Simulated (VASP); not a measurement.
# BAs (P6_3/mmc) in VASP: single point with HSE06

Aim: the single point of BAs with HSE06.

Everything below comes from runs of VASP 6.6.1. Logs are shortened: lines on timing, memory, paths and dates and some standing lists are left out, and cuts for length are marked.

### Step 1. The cell of the first run

The structure is hexagonal, space group P6_3/mmc (No. 194). Conventional cell: a = 3.366 Å, b = 3.366 Å, c = 8.745 Å, α = 90.00°, β = 90.00°, γ = 120.00°. B (site symmetry -6m2) has 3 As at 1.94 Å within 2.6 Å. As (site symmetry -6m2) has 3 B at 1.94 Å within 2.6 Å.

### Step 2. Single point, HSE06

The input, POSCAR:

```
BAs
1.0
    3.3658576581      0.0000000000      0.0000000000
   -1.6829288290      2.9149182375      0.0000000000
    0.0000000000      0.0000000000      8.7445942720
B As
2 2
Direct
    0.3333333333      0.6666666667      0.2500000000
    0.6666666667      0.3333333333      0.7500000000
    0.6666666667      0.3333333333      0.2500000000
    0.3333333333      0.6666666667      0.7500000000
```

The input, INCAR.step1:

```
PREC = Accurate
ENCUT = 420
EDIFF = 1E-5
ISMEAR = -1
SIGMA = 0.05
LREAL = False
LASPH = True
NELM = 120
ALGO = Normal
ISIF = 2
LWAVE = True
GGA = PE
NBANDS = 16
GGA_COMPAT = False
```

The input, INCAR.step2:

```
PREC = Accurate
ENCUT = 420
EDIFF = 1E-6
ISMEAR = -1
SIGMA = 0.05
LREAL = False
LASPH = True
NELM = 120
ALGO = Normal
ISIF = 2
LWAVE = False
LCHARG = True
GGA = PE
LHFCALC = True
HFSCREEN = 0.2079
PRECFOCK = Normal
LELF = True
LVHAR = True
ISTART = 1
NBANDS = 16
GGA_COMPAT = False
```

The input, KPOINTS:

```
regular mesh
0
Gamma
  6 6 2
```

Potentials or basis: VASP PAW PBE potentials, release 64 (B, As).

Launch:

```sh
cat potpaw_PBE.64/B/POTCAR potpaw_PBE.64/As/POTCAR > POTCAR
cp INCAR.step1 INCAR
mpirun -np 1 vasp_std > vasp.out
cp INCAR.step2 INCAR
mpirun -np 1 vasp_std > vasp.out
```

OUTCAR:

```text
PREC = Accurate
   ENCUT = 420
   EDIFF = 1E-6
   ISMEAR = -1
   LREAL = False
   LASPH = True
   NELM = 120
   ISIF = 2
   GGA = PE
   LHFCALC = True
   HFSCREEN = 0.2079
   PRECFOCK = Normal
   ISTART = 1

 ion  position               nearest neighbor table
   1  0.333  0.667  0.250-   3 1.94   3 1.94   3 1.94
   2  0.667  0.333  0.750-   4 1.94   4 1.94   4 1.94
   3  0.667  0.333  0.250-   1 1.94   1 1.94   1 1.94
   4  0.333  0.667  0.750-   2 1.94   2 1.94   2 1.94

  LATTYP: Found a hexagonal cell.
 ALAT       =     3.3658576581
 C/A-ratio  =     2.5980285444

  Lattice vectors:

 A1 = (   3.3658576581,   0.0000000000,   0.0000000000)
 A2 = (  -1.6829288290,   2.9149182375,   0.0000000000)
 A3 = (   0.0000000000,   0.0000000000,   8.7445942720)

Analysis of symmetry for initial positions (statically):
=====================================================================
 Subroutine PRICEL returns:
 Original cell was already a primitive cell.

 Routine SETGRP: Setting up the symmetry group for a
 hexagonal supercell.

 Subroutine GETGRP returns: Found 24 space group operations
 (whereof 12 operations were pure point group operations)
 out of a pool of 24 trial point group operations.

The static configuration has the point symmetry D_3d.
 The point group associated with its full space group is D_6h.

Analysis of symmetry for dynamics (positions and initial velocities):
=====================================================================
 Subroutine PRICEL returns:
 Original cell was already a primitive cell.

 Routine SETGRP: Setting up the symmetry group for a
 hexagonal supercell.

 Subroutine GETGRP returns: Found 24 space group operations
 (whereof 12 operations were pure point group operations)
 out of a pool of 24 trial point group operations.

The dynamic configuration has the point symmetry D_3d.
 The point group associated with its full space group is D_6h.

 Subroutine INISYM returns: Found 24 space group operations
 (whereof 12 operations are pure point group operations),
 and found     1 'primitive' translations

----------------------------------------------------------------------------------------

                                     Primitive cell

  volume of cell :      85.7950

  direct lattice vectors                    reciprocal lattice vectors
     3.365857658  0.000000000  0.000000000     0.297101096  0.171531398  0.000000000
    -1.682928829  2.914918237  0.000000000     0.000000000  0.343062796  0.000000000
     0.000000000  0.000000000  8.744594272     0.000000000  0.000000000  0.114356363

  length of vectors
     3.365857658  3.365857658  8.744594272     0.343062796  0.343062796  0.114356363

  position of ions in fractional coordinates (direct lattice)
     0.333333333  0.666666667  0.250000000
     0.666666667  0.333333333  0.750000000
     0.666666667  0.333333333  0.250000000
     0.333333333  0.666666667  0.750000000

  ion indices of the primitive-cell ions
   primitive index   ion index
                 1           1
                 2           2
                 3           3
                 4           4

----------------------------------------------------------------------------------------

 KPOINTS: regular mesh

Automatic generation of k-mesh.
 Grid dimensions read from file:
 generate k-points for:    6    6    2

 Generating k-lattice:

  Cartesian coordinates                     Fractional coordinates (reciprocal lattice)
     0.049516849  0.028588566  0.000000000     0.166666667  0.000000000  0.000000000
     0.000000000  0.057177133  0.000000000     0.000000000  0.166666667  0.000000000
     0.000000000  0.000000000  0.057178182     0.000000000  0.000000000  0.500000000

  Length of vectors
     0.057177133  0.057177133  0.057178182

  Shift w.r.t. Gamma in fractional coordinates (k-lattice)
     0.000000000  0.000000000  0.000000000

 Subroutine IBZKPT returns following result:
 ===========================================

 Found     14 irreducible k-points:

 Following reciprocal coordinates:
            Coordinates               Weight
  0.000000  0.000000  0.000000      1.000000
  0.166667  0.000000  0.000000      6.000000
  0.333333  0.000000  0.000000      6.000000
  0.500000  0.000000  0.000000      3.000000
  0.166667  0.166667  0.000000      6.000000
  0.333333  0.166667  0.000000     12.000000
  0.333333  0.333333  0.000000      2.000000
  0.000000  0.000000  0.500000      1.000000
  0.166667  0.000000  0.500000      6.000000
  0.333333  0.000000  0.500000      6.000000
  0.500000  0.000000  0.500000      3.000000
  0.166667  0.166667  0.500000      6.000000
  0.333333  0.166667  0.500000     12.000000
  0.333333  0.333333  0.500000      2.000000
   k-points           NKPTS =     14   k-points in BZ     NKDIM =     72   number of bands    NBANDS=     16
   number of dos      NEDOS =    301   number of ions     NIONS =      4
   total plane-waves  NPLWV =  34560
   dimension x,y,z NGX =    24 NGY =   24 NGZ =   60
   dimension x,y,z NGXF=    48 NGYF=   48 NGZF=  120
   ions per type =               2   2
   NGX,Y,Z   is equivalent  to a cutoff of  11.85, 11.85, 11.41 a.u.
   NGXF,Y,Z  is equivalent  to a cutoff of  23.71, 23.71, 22.81 a.u.
 SYSTEM =  unknown system
   PREC   = accura    normal or accurate (medium, high low for compatibility)
   ISTART =      1    job   : 0-new  1-cont  2-samecut
   ICHARG =      0    charge: 1-file 2-atom 10-const
   ISPIN  =      1    spin polarized calculation?
   LNONCOLLINEAR =      F non collinear calculations
   LSORBIT =      F    spin-orbit coupling
   LASPH  =      T    aspherical Exc in radial PAW
   ENCUT  =  420.0 eV  30.87 Ry    5.56 a.u.   5.62  5.62 14.61*2*pi/ulx,y,z
   NELM   =    120;   NELMIN=  2; NELMDL=  0     # of ELM steps
   EDIFF  = 0.1E-05   stopping-criterion for ELM
   LREAL  =      F    real-space projection
   EDIFFG = 0.1E-04   stopping-criterion for IOM
   NSW    =      0    number of steps for IOM
   IBRION =     -1    ionic relax: 0-MD 1-quasi-New 2-CG
   NFREE  =      0    steps in history (QN), initial steepest desc. (CG)
   ISIF   =      2    stress and relaxation
   ISYM   =      3    0-nonsym 1-usesym 2-fastsym
   POTIM  = 0.5000    time-step for ionic-motion
   TEBEG  =    0.0;   TEEND  =   0.0 temperature during run
   PSTRESS=    0.0 pullay stress
   NELECT =      16.0000    total number of electrons
   NUPDOWN=      -1.0000    fix difference up-down
   EMIN   =  10.00;   EMAX   =-10.00  energy-range for DOS
   EFERMI =   0.00;   METHOD = LEGACY
   ISMEAR =    -1;   SIGMA  =   0.05  broadening in eV -4-tet -1-fermi 0-gaus
   EFERMI_NEDOS =   21; number of points for ismear=-14 and -15
   IALGO  =     38    algorithm
   IMIX   =      1    mixing-type and parameters
     AMIX     =   0.40;   BMIX     =  1.00
     AMIX_MAG =   1.60;   BMIX_MAG =  1.00
  volume/ion in A,a.u.               =      21.45       144.74
  Fermi-wavevector in a.u.,A,eV,Ry     =   0.935321  1.767501 11.902733  0.874826
  Thomas-Fermi vector in A             =   2.062217
   LORBIT       =      0    0 simple, 1 ext, 2 COOP (PROOUT), +10 PAW based schemes
   GGA     = PE    functional components
   LHFCALC =     T    Hartree Fock is set to
   PRECFOCK=normal    Normal, Fast or Accurate (Low or Medium for compatibility)
   ENCUT4O =  -1.0   cutoff for four orbital integrals eV
   NKREDX  =     1    reduce k-point grid by
   NKREDY  =     1    reduce k-point grid by
   NKREDZ  =     1    reduce k-point grid by
   AEXX    =    0.2500 exact exchange contribution
   HFSCREEN=    0.2079 screening length (either q_TF or 0.3 A-1)
   HFSCREENC=   0.2079 screening length for correlation (either q_TF or 0.3 A-1)
   ENCUTFOCK=  -1.0 apply spherical cutoff to Coloumb kernel
   IVDW    =     0    specifies the selected vdW correction
   LEPSILON=     F    determine dielectric tensor
   LRPA    =     F    only Hartree local field effects (RPA)
 non-spin polarized calculation
  energy-cutoff  :      420.00
  volume of cell :       85.79
 maximum number of plane-waves:      1698
 NGX is ok and might be reduce to    24

 number of electron      16.0000002 magnetization

 Free energy of the ion-electron system (eV)
  ---------------------------------------------------
  ext. energy  EPLUGINS =         0.00000000
  ---------------------------------------------------
  free energy    TOTEN  =       -24.72815250 eV

  energy without entropy =      -24.72815090  energy(sigma->0) =      -24.72815170

 E-fermi :   2.1466     XC(G=0):  -6.8540

 val. band max:        1.5762067165   @ k =   0.3333   0.3333   0.5000
 cond. band min:       2.7157966635   @ k =   0.3333   0.3333   0.5000
 fundamental gap:      1.1395899470
 Fermi energy:         2.1466137092

 k-point     1 :       0.0000    0.0000    0.0000
  band No.  band energies     occupation
      1     -13.9539      2.00000
      2     -13.8385      2.00000
      3      -3.5664      2.00000
      4      -2.2952      2.00000
      5      -0.3176      2.00000
      6      -0.3176      2.00000
[... 8 lines left out ...]
     15       7.2888      0.00000
     16       9.9014      0.00000

 k-point     2 :       0.1667    0.0000    0.0000
  band No.  band energies     occupation
      1     -13.5204      2.00000
      2     -13.4080      2.00000
      3      -3.0547      2.00000
      4      -2.4915      2.00000
      5      -2.4315      2.00000
      6      -1.7994      2.00000
[... 8 lines left out ...]
     15       8.9417      0.00000
     16       9.0594      0.00000

 k-point     3 :       0.3333    0.0000    0.0000
  band No.  band energies     occupation
      1     -12.3010      2.00000
      2     -12.2010      2.00000
      3      -5.8610      2.00000
      4      -5.7844      2.00000
      5      -2.1609      2.00000
      6      -2.1143      2.00000
[... 8 lines left out ...]
     15      11.1582      0.00000
     16      12.4487      0.00000
[... 172 lines left out ...]
 k-point    13 :       0.3333    0.1667    0.5000
  band No.  band energies     occupation
      1     -11.2581      2.00000
      2     -11.2581      2.00000
      3      -7.0461      2.00000
      4      -7.0461      2.00000
      5      -3.8167      2.00000
      6      -3.8167      2.00000
[... 8 lines left out ...]
     15      10.7916      0.00000
     16      10.7916      0.00000

 k-point    14 :       0.3333    0.3333    0.5000
  band No.  band energies     occupation
      1     -10.5287      2.00000
      2     -10.5287      2.00000
      3      -7.4331      2.00000
      4      -7.4331      2.00000
      5      -5.1958      2.00000
      6      -5.1958      2.00000
[... 8 lines left out ...]
     15      11.5332      0.00000
     16      11.5332      0.00000

------------------------ aborting loop because EDIFF is reached ----------------------------------------

  FORCE on cell =-STRESS in cart. coord.  units (eV):
  Direction    XX          YY          ZZ          XY          YZ          ZX
  --------------------------------------------------------------------------------------
  -------------------------------------------------------------------------------------
  Total       -0.1839138     -0.1839138      0.1828401     -0.0000000      0.0000000      0.0000000
  in kB       -3.4344971     -3.4344971      3.4144453     -0.0000000      0.0000000      0.0000000
  external PRESSURE =      -1.1515163 kB  Pullay stress =       0.0000000 kB

 VOLUME and BASIS-vectors are now :
 -----------------------------------------------------------------------------
  energy-cutoff  :      420.00
  volume of cell :       85.79
      direct lattice vectors                 reciprocal lattice vectors
     3.365857658  0.000000000  0.000000000     0.297101096  0.171531398  0.000000000
    -1.682928829  2.914918237  0.000000000     0.000000000  0.343062796  0.000000000
     0.000000000  0.000000000  8.744594272     0.000000000  0.000000000  0.114356363

 POSITION                                       TOTAL-FORCE (eV/Angst)
 -----------------------------------------------------------------------------------
     -0.00000      1.94328      2.18615        -0.000000     -0.000000     -0.000000
      1.68293      0.97164      6.55845         0.000000      0.000000     -0.000000
      1.68293      0.97164      2.18615         0.000000     -0.000000     -0.000000
     -0.00000      1.94328      6.55845        -0.000000      0.000000      0.000000
 -----------------------------------------------------------------------------------
    total drift:                                0.000000      0.000000      0.000000

  FREE ENERGIE OF THE ION-ELECTRON SYSTEM (eV)
  ---------------------------------------------------
  free  energy   TOTEN  =       -24.7281524978 eV

  energy  without entropy=      -24.7281508957  energy(sigma->0) =      -24.72815170
```

It took 20 min on 1 thread of Oxide Virtual Turin-like, shared host; peak memory 0.26 GiB.

What came out:

```yaml
Free_energy: -24.7282 eV
Pressure: -0.1 GPa
Band_gap_on_the_k_mesh: 1.14 eV
```

Levels at points of the mesh, in eV from the valence-band top:
```tsv
k point	band 5	band 6	band 7	band 8	band 9	band 10	band 11	band 12
(0.00, 0.00, 0.00)	-1.89	-1.89	-1.86	-1.86	3.80	4.81	5.04	5.62
(0.50, 0.00, 0.00)	-4.16	-4.12	-1.66	-0.67	1.37	2.58	3.14	3.34
(0.00, 0.00, 0.50)	-1.88	-1.88	-1.88	-1.88	4.87	4.87	5.67	5.67
(0.50, 0.00, 0.50)	-4.14	-4.14	-1.20	-1.20	1.88	1.88	3.24	3.24
```

Caveat: the PAW data sets were made with another functional, which shifts forces and pressure a little; this functional lacks dispersion, which binds layers or chains, so the pressure and a relaxed spacing across them are unreliable.
